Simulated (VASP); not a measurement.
Write the native input for VASP 6.6.1 that does the following.

```yaml
Task: single point
Functional: PBE
Potentials_or_basis: VASP PAW PBE potentials, release 64 (Cr_pv)
Cutoff: 520 eV
k_mesh: 24 × 24 × 24
Occupations: gaussian, width 0.15 eV
Spin: no spin polarisation
Dipole_correction: no
Further_INCAR_settings: ALGO = Fast; EDIFF = 1e-07; NBANDS = 12
```

The structure of Cr lies in POSCAR:

```
Cr
1.0
   -1.4419500000      1.4455548750      1.4455548750
    1.4419500000     -1.4383451250      1.4383451250
    1.4419500000      1.4383451250     -1.4383451250
Cr
1
Direct
    0.0000000000      0.0000000000      0.0000000000
```

This cell differs from its parent crystal: strain +0.0050 x Voigt [0, 0, 0, 1, 0, 0].

These files were run (other wordings do the same):

INCAR

```
SYSTEM = Cr
ALGO = Fast
EDIFF = 1E-7
ENCUT = 520
GGA = PE
ISIF = 2
ISMEAR = 0
LASPH = .True.
LCHARG = .True.
LELF = .True.
LREAL = .False.
LVHAR = .True.
LWAVE = .False.
NBANDS = 12
NELM = 60
PREC = Accurate
SIGMA = 0.15
```

KPOINTS

```
k-points
0
Gamma
  24 24 24
  0 0 0
```

Potentials or basis: VASP PAW PBE potentials, release 64 (Cr_pv).

Launch:

```console
$ cat potpaw_PBE.64/Cr_pv/POTCAR > POTCAR
$ mpirun -np 1 vasp_std > vasp.out
```

It gave:

```yaml
Pressure: -9.4 GPa
Band_gap_on_the_k_mesh: zero (band 6 reaches 12.73 eV, above the bottom of band 7 at 9.60 eV)
```

Caveat: the cell differs from its parent crystal (strain +0.0050 x Voigt [0, 0, 0, 1, 0, 0]); the run has no spin polarisation.

Wall time 120 s on 1 thread of Intel(R) Xeon(R) 6975P-C (Granite Rapids) (shared host), peak memory 0.37 GiB.
